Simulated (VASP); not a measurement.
Input of a VASP 6.6.1 run:

File INCAR:

```
SYSTEM = Na2LiTlBr6
PREC = Accurate
ENCUT = 520
EDIFF = 1E-7
ISMEAR = 0
SIGMA = 0.05
LREAL = .FALSE.
LASPH = .TRUE.
NELM = 80
ALGO = Normal
ISIF = 2
LWAVE = .FALSE.
LCHARG = .FALSE.
GGA = PS
NBANDS = 47
```

The input KPOINTS:

```
Automatic mesh
0
G
  6 6 6
  0 0 0
```

File POSCAR:

```
Na2LiTlBr6
1.0
    0.0000000000      5.3439146667      5.3439146667
    5.3439146667      0.0000000000      5.3439146667
    5.3439146667      5.3439146667      0.0000000000
Na Li Tl Br
2 1 1 6
Direct
    0.7378366321      0.7621633679      0.7378366321
    0.2378366321      0.2621633679      0.2378366321
    0.4984330371      0.5015669629      0.4984330371
   -0.0002737426      0.0002737426     -0.0002737426
    0.7478600197      0.2521399803      0.2559427111
    0.2559427111      0.2521399803      0.7478600197
    0.2559427111      0.7440572889      0.7478600197
    0.2541563679      0.7458436321      0.2541563679
    0.7460736765      0.2539263235      0.7460736765
    0.7478600197      0.7440572889      0.2559427111
```

Potentials or basis: VASP PAW PBE potentials, release 64 (Na_pv, Li_sv, Tl_d, Br).

The run is started by

```bash
$ cat potpaw_PBE.64/Na_pv/POTCAR potpaw_PBE.64/Li_sv/POTCAR potpaw_PBE.64/Tl_d/POTCAR potpaw_PBE.64/Br/POTCAR > POTCAR
$ mpirun -np 1 vasp_std > vasp.out
```

Estimate the band gap on the k mesh.

0.58 eV.

Estimate the largest force.

0.072 eV/Å.

Forces in eV/Å, atoms in the order of the input:
```
Na   0.000 -0.072  0.000
Na   0.000 -0.072  0.000
Li   0.000 -0.003  0.000
Tl   0.000 -0.015  0.000
Br   0.006  0.039  0.000
Br   0.000  0.039  0.006
Br  -0.006  0.039  0.000
Br   0.000  0.003  0.000
Br   0.000  0.001  0.000
Br   0.000  0.039 -0.006
```

Caveat: the cell differs from its parent crystal (atoms displaced along a vibrational mode); the PAW data sets were made with another functional, which shifts forces and pressure a little; spin-orbit coupling is left out, which moves the levels of the heavy elements. A k mesh can miss the band edges.

Run time: the PBEsol single point behind this (10 atoms in its input) took 14 min on one MPI rank of Intel Xeon (Emerald Rapids). The host was shared, so the time is rough.
